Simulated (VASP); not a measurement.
Here is a VASP 6.6.1 calculation.

File INCAR:

```
SYSTEM = Re
ALGO = Normal ; EDIFF = 1E-7
ENCUT = 520 ; GGA = PE
ISIF = 2 ; ISMEAR = 0
LASPH = .True. ; LCHARG = .False.
LREAL = .False. ; LWAVE = .False.
NBANDS = 14 ; NELM = 80
PREC = Accurate ; SIGMA = 0.1
```

Contents of KPOINTS:

```
k-points
0
Gamma
  18 18 10
  0 0 0
```

POSCAR

```
Re
1.0
    2.8297673796      0.0000000000      0.0000000000
   -1.4148836898      2.4506504375      0.0000000000
    0.0000000000      0.0000000000      4.5703857405
Re
2
Direct
    0.3333333333      0.6666666667      0.2500000000
    0.6666666667      0.3333333333      0.7500000000
```

Potentials or basis: VASP PAW PBE potentials, release 64 (Re).

Launch:

```bash
$ cat potpaw_PBE.64/Re/POTCAR > POTCAR
$ mpirun -np 1 vasp_std > vasp.out
```

(1) Estimate the pressure.

(2) Estimate the band gap on the k mesh.

Results:

(1) -19.4 GPa.

(2) zero (bands 7 and 8 overlap by 2.79 eV).

Caveat: the cell stands under tension; spin-orbit coupling is left out, which moves the levels of the heavy elements.

Cost: the PBE single point behind this (2 atoms in its input) took 37 s on one MPI rank of Intel Xeon 6975P-C (Granite Rapids). The host was shared with other jobs.
